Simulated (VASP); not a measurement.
# Fe (Im-3m) in VASP: further runs

Fe is run at these levels: r2SCAN; tasks: single point, relaxation of cell and atoms.

Everything below comes from runs of VASP 6.6.1. Logs are shortened: lines on timing, memory, paths and dates and some standing lists are left out, and cuts for length are marked.

**1. The cell of the first run**

It takes space group Im-3m (No. 229, cubic). The conventional cell has a = 2.730 Å, b = 2.730 Å, c = 2.730 Å, α = 90.00°, β = 90.00°, γ = 90.00°. Fe (site symmetry m-3m) has 14 Fe at 2.36 to 2.73 Å within 3.1 Å.

**2. Single point, r2SCAN**

POSCAR reads:

```
Fe
1.0
   -1.3650158401      1.3650158401      1.3650158401
    1.3650158401     -1.3650158401      1.3650158401
    1.3650158401      1.3650158401     -1.3650158401
Fe
1
Direct
    0.0000000000      0.0000000000      0.0000000000
```

INCAR.step1 reads:

```
ALGO     = Normal         # electronic algorithm
EDIFF    = 1E-5           # SCF threshold, eV
ENCUT    = 660            # plane-wave cutoff, eV
GGA      = PE             # functional
GGA_COMPAT= F            
ISMEAR   = -1             # smearing method
LASPH    = T              # aspherical terms in the spheres
LCHARG   = F              # write CHGCAR
LREAL    = F              # projectors in reciprocal space
LWAVE    = T              # write WAVECAR
NBANDS   = 10             # bands
NELM     = 120            # most SCF steps
PREC     = Accurate       # precision mode
SIGMA    = 0.1            # smearing width, eV
```

INCAR.step2 reads:

```
ALGO     = Normal         # electronic algorithm
EDIFF    = 1E-6           # SCF threshold, eV
ENCUT    = 660            # plane-wave cutoff, eV
GGA_COMPAT= F            
ISIF     = 2              # what is computed and relaxed
ISMEAR   = -1             # smearing method
ISTART   = 1            
LASPH    = T              # aspherical terms in the spheres
LCHARG   = F              # write CHGCAR
LMIXTAU  = T            
LREAL    = F              # projectors in reciprocal space
LWAVE    = F              # write WAVECAR
METAGGA  = R2SCAN         # meta-GGA
NBANDS   = 10             # bands
NELM     = 120            # most SCF steps
PREC     = Accurate       # precision mode
SIGMA    = 0.1            # smearing width, eV
```

KPOINTS reads:

```
k-points
0
Gamma
  26 26 26
```

Potentials or basis: VASP PAW PBE potentials, release 64 (Fe).

Run with:

```bash
$ cat potpaw_PBE.64/Fe/POTCAR > POTCAR
$ cp INCAR.step1 INCAR
$ mpirun -np 1 vasp_std > vasp.out
$ cp INCAR.step2 INCAR
$ mpirun -np 1 vasp_std > vasp.out
```

OUTCAR:

```text
EDIFF = 1E-6
   ENCUT = 660
   ISIF = 2
   ISMEAR = -1
   ISTART = 1
   LASPH = T
   LREAL = F
   METAGGA = R2SCAN
   NELM = 120
   PREC = Accurate

 ion  position               nearest neighbor table
   1  0.000  0.000  0.000-

  LATTYP: Found a body centered cubic cell.
 ALAT       =     2.7300316802

  Lattice vectors:

 A1 = (  -1.3650158401,   1.3650158401,   1.3650158401)
 A2 = (   1.3650158401,  -1.3650158401,   1.3650158401)
 A3 = (   1.3650158401,   1.3650158401,  -1.3650158401)

Analysis of symmetry for initial positions (statically):
=====================================================================
 Subroutine PRICEL returns:
 Original cell was already a primitive cell.

 Routine SETGRP: Setting up the symmetry group for a
 body centered cubic supercell.

 Subroutine GETGRP returns: Found 48 space group operations
 (whereof 48 operations were pure point group operations)
 out of a pool of 48 trial point group operations.

The static configuration has the point symmetry O_h .

Analysis of symmetry for dynamics (positions and initial velocities):
=====================================================================
 Subroutine PRICEL returns:
 Original cell was already a primitive cell.

 Routine SETGRP: Setting up the symmetry group for a
 body centered cubic supercell.

 Subroutine GETGRP returns: Found 48 space group operations
 (whereof 48 operations were pure point group operations)
 out of a pool of 48 trial point group operations.

The dynamic configuration has the point symmetry O_h .

 Subroutine INISYM returns: Found 48 space group operations
 (whereof 48 operations are pure point group operations),
 and found     1 'primitive' translations

----------------------------------------------------------------------------------------

                                     Primitive cell

  volume of cell :      10.1736

  direct lattice vectors                    reciprocal lattice vectors
    -1.365015840  1.365015840  1.365015840     0.000000000  0.366296116  0.366296116
     1.365015840 -1.365015840  1.365015840     0.366296116  0.000000000  0.366296116
     1.365015840  1.365015840 -1.365015840     0.366296116  0.366296116  0.000000000

  length of vectors
     2.364276788  2.364276788  2.364276788     0.518020935  0.518020935  0.518020935

  position of ions in fractional coordinates (direct lattice)
     0.000000000  0.000000000  0.000000000

  ion indices of the primitive-cell ions
   primitive index   ion index
                 1           1

----------------------------------------------------------------------------------------

 KPOINTS: k-points

Automatic generation of k-mesh.
 Grid dimensions read from file:
 generate k-points for:   26   26   26

 Generating k-lattice:

  Cartesian coordinates                     Fractional coordinates (reciprocal lattice)
     0.000000000  0.014088312  0.014088312     0.038461538  0.000000000  0.000000000
     0.014088312  0.000000000  0.014088312     0.000000000  0.038461538  0.000000000
     0.014088312  0.014088312  0.000000000     0.000000000  0.000000000  0.038461538

  Length of vectors
     0.019923882  0.019923882  0.019923882

  Shift w.r.t. Gamma in fractional coordinates (k-lattice)
     0.000000000  0.000000000  0.000000000

 Subroutine IBZKPT returns following result:
 ===========================================

 Found    511 irreducible k-points:

 Following reciprocal coordinates:
            Coordinates               Weight
  0.000000  0.000000  0.000000      1.000000
  0.038462  0.000000  0.000000     12.000000
  0.076923  0.000000  0.000000     12.000000
  0.115385  0.000000  0.000000     12.000000
  0.153846  0.000000  0.000000     12.000000
  0.192308  0.000000  0.000000     12.000000
[... 16 lines left out ...]
  0.346154  0.038462  0.000000     48.000000
  0.384615  0.038462  0.000000     48.000000
 [... further k-points ...]
   k-points           NKPTS =    511   k-points in BZ     NKDIM =    511   number of bands    NBANDS=     10
   number of dos      NEDOS =    301   number of ions     NIONS =      1
   total plane-waves  NPLWV =   8000
   dimension x,y,z NGX =    20 NGY =   20 NGZ =   20
   dimension x,y,z NGXF=    40 NGYF=   40 NGZF=   40
   ions per type =               1
   NGX,Y,Z   is equivalent  to a cutoff of  14.06, 14.06, 14.06 a.u.
   NGXF,Y,Z  is equivalent  to a cutoff of  28.13, 28.13, 28.13 a.u.
 SYSTEM =  unknown system
   PREC   = accura    normal or accurate (medium, high low for compatibility)
   ISTART =      1    job   : 0-new  1-cont  2-samecut
   ICHARG =      0    charge: 1-file 2-atom 10-const
   ISPIN  =      1    spin polarized calculation?
   LNONCOLLINEAR =      F non collinear calculations
   LSORBIT =      F    spin-orbit coupling
   LASPH  =      T    aspherical Exc in radial PAW
   ENCUT  =  660.0 eV  48.51 Ry    6.96 a.u.   4.95  4.95  4.95*2*pi/ulx,y,z
   NELM   =    120;   NELMIN=  2; NELMDL=  0     # of ELM steps
   EDIFF  = 0.1E-05   stopping-criterion for ELM
   LREAL  =      F    real-space projection
   EDIFFG = 0.1E-04   stopping-criterion for IOM
   NSW    =      0    number of steps for IOM
   IBRION =     -1    ionic relax: 0-MD 1-quasi-New 2-CG
   NFREE  =      0    steps in history (QN), initial steepest desc. (CG)
   ISIF   =      2    stress and relaxation
   ISYM   =      2    0-nonsym 1-usesym 2-fastsym
   POTIM  = 0.5000    time-step for ionic-motion
   TEBEG  =    0.0;   TEEND  =   0.0 temperature during run
   PSTRESS=    0.0 pullay stress
   NELECT =       8.0000    total number of electrons
   NUPDOWN=      -1.0000    fix difference up-down
   EMIN   =  10.00;   EMAX   =-10.00  energy-range for DOS
   EFERMI =   0.00;   METHOD = LEGACY
   ISMEAR =    -1;   SIGMA  =   0.10  broadening in eV -4-tet -1-fermi 0-gaus
   EFERMI_NEDOS =   21; number of points for ismear=-14 and -15
   IALGO  =     38    algorithm
   IMIX   =      4    mixing-type and parameters
     AMIX     =   0.40;   BMIX     =  1.00
     AMIX_MAG =   1.60;   BMIX_MAG =  1.00
  volume/ion in A,a.u.               =      10.17        68.65
  Fermi-wavevector in a.u.,A,eV,Ry     =   1.511056  2.855481 31.066037  2.283289
  Thomas-Fermi vector in A             =   2.621164
   LORBIT       =      0    0 simple, 1 ext, 2 COOP (PROOUT), +10 PAW based schemes
   METAGGA = R2SCAN    functional components
   LHFCALC =     F    Hartree Fock is set to
   AEXX    =    0.0000 exact exchange contribution
   IVDW    =     0    specifies the selected vdW correction
   LEPSILON=     F    determine dielectric tensor
   LRPA    =     F    only Hartree local field effects (RPA)
 non-spin polarized calculation
  energy-cutoff  :      660.00
  volume of cell :       10.17
 maximum number of plane-waves:       406
   NGX =  9   NGY =  9   NGZ =  9

 number of electron       7.9999999 magnetization

 Free energy of the ion-electron system (eV)
  ---------------------------------------------------
  ext. energy  EPLUGINS =         0.00000000
  ---------------------------------------------------
  free energy    TOTEN  =       -13.34622166 eV

  energy without entropy =      -13.25277283  energy(sigma->0) =      -13.29949725

 E-fermi :   6.9651     XC(G=0): -15.0370

 val. band max:        6.9630499603   @ k =   0.3462   0.1923   0.0385
 cond. band min:       6.9661400201   @ k =   0.0000   0.0000   0.0000
 fundamental gap:      0.0030900598
 Fermi energy:         6.9651400137

 k-point     1 :       0.0000    0.0000    0.0000
  band No.  band energies     occupation
      1      -2.6305      2.00000
      2       4.9550      2.00000
      3       4.9550      2.00000
      4       4.9550      2.00000
      5       6.9661      0.99500
      6       6.9661      0.99499
      7      34.1415      0.00000
      8      34.1415      0.00000
      9      34.1415      0.00000
     10      40.2260      0.00000

 k-point     2 :       0.0385    0.0000    0.0000
  band No.  band energies     occupation
      1      -2.5602      2.00000
      2       4.9327      2.00000
      3       4.9526      2.00000
      4       4.9963      2.00000
      5       6.9418      1.11624
      6       6.9679      0.98622
      7      33.7104      0.00000
      8      34.0596      0.00000
      9      34.1116      0.00000
     10      40.0318      0.00000

 k-point     3 :       0.0769    0.0000    0.0000
  band No.  band energies     occupation
      1      -2.3514      2.00000
      2       4.8671      2.00000
      3       4.9426      2.00000
      4       5.1184      2.00000
      5       6.8756      1.42009
      6       6.9734      0.95874
      7      32.6158      0.00000
      8      33.7853      0.00000
      9      34.0288      0.00000
     10      39.6964      0.00000

 k-point     4 :       0.1154    0.0000    0.0000
  band No.  band energies     occupation
      1      -2.0108      2.00000
      2       4.7632      2.00000
      3       4.9176      2.00000
      4       5.3172      2.00000
      5       6.7869      1.71207
      6       6.9833      0.90925
      7      31.1441      0.00000
      8      33.2756      0.00000
      9      33.9098      0.00000
     10      39.5646      0.00000
[... 222 lines left out ...]
 k-point    22 :       0.3077    0.0385    0.0000
  band No.  band energies     occupation
      1       1.1033      2.00000
      2       3.8995      2.00000
      3       4.9625      2.00000
      4       6.7322      1.82253
      5       7.1612      0.24670
      6       7.3647      0.03614
      7      21.2262      0.00000
      8      28.4654      0.00000
      9      32.0594      0.00000
     10      33.8028      0.00000

 k-point    23 :       0.3462    0.0385    0.0000
  band No.  band energies     occupation
      1       1.4211      2.00000
      2       3.7669      2.00000
      3       5.4047      2.00000
      4       6.8071      1.65864
      5       7.2103      0.15858
      6       7.7533      0.00075
      7      19.5498      0.00000
      8      27.8695      0.00000
      9      31.2938      0.00000
     10      33.6473      0.00000

 k-point    24 :       0.3846    0.0385    0.0000
  band No.  band energies     occupation
      1       1.5757      2.00000
      2       3.6617      2.00000
      3       5.9788      1.99990
      4       6.8741      1.42607
      5       7.2752      0.08618
      6       8.1010      0.00002
      7      18.0662      0.00000
      8      27.4042      0.00000
      9      30.6654      0.00000
     10      33.5507      0.00000

 [... further k-points ...]

------------------------ aborting loop because EDIFF is reached ----------------------------------------

  FORCE on cell =-STRESS in cart. coord.  units (eV):
  Direction    XX          YY          ZZ          XY          YZ          ZX
  --------------------------------------------------------------------------------------
  -------------------------------------------------------------------------------------
  Total        0.0385146      0.0385146      0.0385146      0.0000000     -0.0000000      0.0000000
  in kB        6.0654411      6.0654411      6.0654411      0.0000000     -0.0000000      0.0000000
  external PRESSURE =       6.0654411 kB  Pullay stress =       0.0000000 kB

 VOLUME and BASIS-vectors are now :
 -----------------------------------------------------------------------------
  energy-cutoff  :      660.00
  volume of cell :       10.17
      direct lattice vectors                 reciprocal lattice vectors
    -1.365015840  1.365015840  1.365015840     0.000000000  0.366296116  0.366296116
     1.365015840 -1.365015840  1.365015840     0.366296116  0.000000000  0.366296116
     1.365015840  1.365015840 -1.365015840     0.366296116  0.366296116  0.000000000

 POSITION                                       TOTAL-FORCE (eV/Angst)
 -----------------------------------------------------------------------------------
      0.00000      0.00000      0.00000         0.000000     -0.000000     -0.000000
 -----------------------------------------------------------------------------------
    total drift:                                0.000000     -0.000000      0.000000

  FREE ENERGIE OF THE ION-ELECTRON SYSTEM (eV)
  ---------------------------------------------------
  free  energy   TOTEN  =       -13.3462216610 eV

  energy  without entropy=      -13.2527728322  energy(sigma->0) =      -13.29949725
```

It took 3.1 min on 1 thread of Intel Xeon 6975P-C, shared host; peak memory 0.19 GiB.

What came out:

```
Free energy            : -13.3462 eV
Pressure               : 0.6 GPa
Band gap on the k mesh : zero (band 4 reaches 7.98 eV, above the bottom of band 5 at 5.81 eV)
```

Caveat: the PAW data sets were made with another functional, which shifts forces and pressure a little; the run has no spin polarisation. Spin polarisation is off, so any magnetic state and its effect on volume and gap are missing.

**3. Single point, r2SCAN (volume scaled by 1.04)**

POSCAR reads:

```
Fe
1.0
   -1.3829786348      1.3829786348      1.3829786348
    1.3829786348     -1.3829786348      1.3829786348
    1.3829786348      1.3829786348     -1.3829786348
Fe
1
Direct
    0.0000000000      0.0000000000      0.0000000000
```

INCAR.step1 reads:

```
  ALGO = Normal
  EDIFF = 1E-5
  ENCUT = 660
  GGA = PE
  GGA_COMPAT = F
  ISMEAR = -1
  LASPH = T
  LCHARG = F
  LREAL = F
  LWAVE = T
  NBANDS = 10
  NELM = 120
  PREC = Accurate
  SIGMA = 0.1
```

INCAR.step2 reads:

```
  ALGO = Normal
  EDIFF = 1E-6
  ENCUT = 660
  GGA_COMPAT = F
  ISIF = 2
  ISMEAR = -1
  ISTART = 1
  LASPH = T
  LCHARG = F
  LMIXTAU = T
  LREAL = F
  LWAVE = F
  METAGGA = R2SCAN
  NBANDS = 10
  NELM = 120
  PREC = Accurate
  SIGMA = 0.1
```

KPOINTS is that of step 2.

Potentials or basis: VASP PAW PBE potentials, release 64 (Fe).

Run with:

```bash
$ cat potpaw_PBE.64/Fe/POTCAR > POTCAR
$ cp INCAR.step1 INCAR
$ mpirun -np 1 vasp_std > vasp.out
$ cp INCAR.step2 INCAR
$ mpirun -np 1 vasp_std > vasp.out
```

OUTCAR:

```text
EDIFF = 1E-6
   ENCUT = 660
   ISIF = 2
   ISMEAR = -1
   ISTART = 1
   LASPH = T
   LREAL = F
   METAGGA = R2SCAN
   NELM = 120
   PREC = Accurate

 ion  position               nearest neighbor table
   1  0.000  0.000  0.000-

  LATTYP: Found a body centered cubic cell.
 ALAT       =     2.7659572696

  Lattice vectors:

 A1 = (  -1.3829786348,   1.3829786348,   1.3829786348)
[... 489 lines left out ...]
      8      26.5819      0.00000
      9      29.5192      0.00000
     10      32.4661      0.00000

 [... further k-points ...]

------------------------ aborting loop because EDIFF is reached ----------------------------------------

  FORCE on cell =-STRESS in cart. coord.  units (eV):
  Direction    XX          YY          ZZ          XY          YZ          ZX
  --------------------------------------------------------------------------------------
  -------------------------------------------------------------------------------------
  Total       -0.6582551     -0.6582551     -0.6582551      0.0000000      0.0000000      0.0000000
  in kB      -99.6777974    -99.6777974    -99.6777974      0.0000000      0.0000000      0.0000000
  external PRESSURE =     -99.6777974 kB  Pullay stress =       0.0000000 kB

 VOLUME and BASIS-vectors are now :
 -----------------------------------------------------------------------------
  energy-cutoff  :      660.00
  volume of cell :       10.58
      direct lattice vectors                 reciprocal lattice vectors
    -1.382978635  1.382978635  1.382978635     0.000000000  0.361538485  0.361538485
     1.382978635 -1.382978635  1.382978635     0.361538485  0.000000000  0.361538485
     1.382978635  1.382978635 -1.382978635     0.361538485  0.361538485  0.000000000

 POSITION                                       TOTAL-FORCE (eV/Angst)
 -----------------------------------------------------------------------------------
      0.00000      0.00000      0.00000         0.000000      0.000000      0.000000
 -----------------------------------------------------------------------------------
    total drift:                                0.000000     -0.000000      0.000000

  FREE ENERGIE OF THE ION-ELECTRON SYSTEM (eV)
  ---------------------------------------------------
  free  energy   TOTEN  =       -13.3339686118 eV

  energy  without entropy=      -13.2352046920  energy(sigma->0) =      -13.28458665
```

OUTCAR.step1:

```text
EDIFF = 1E-5
   ENCUT = 660
   GGA = PE
   ISMEAR = -1
   LASPH = T
   LREAL = F
[... 525 lines left out ...]

 POSITION                                       TOTAL-FORCE (eV/Angst)
 -----------------------------------------------------------------------------------
      0.00000      0.00000      0.00000         0.000000     -0.000000      0.000000
 -----------------------------------------------------------------------------------
    total drift:                                0.000000     -0.000000      0.000000

  FREE ENERGIE OF THE ION-ELECTRON SYSTEM (eV)
  ---------------------------------------------------
  free  energy   TOTEN  =        -7.8170342418 eV

  energy  without entropy=       -7.7092856863  energy(sigma->0) =       -7.76315996
```

Wall time 3.2 min (1 thread of Intel Xeon 6975P-C, shared host); peak memory 0.2 GiB.

Results:

```
Free energy            : -13.3340 eV
Pressure               : -10.0 GPa
Band gap on the k mesh : zero (band 4 reaches 7.47 eV, above the bottom of band 5 at 5.43 eV)
```

Caveat: the PAW data sets were made with another functional, which shifts forces and pressure a little; the run has no spin polarisation.

(Continued in part 2 of 2.)
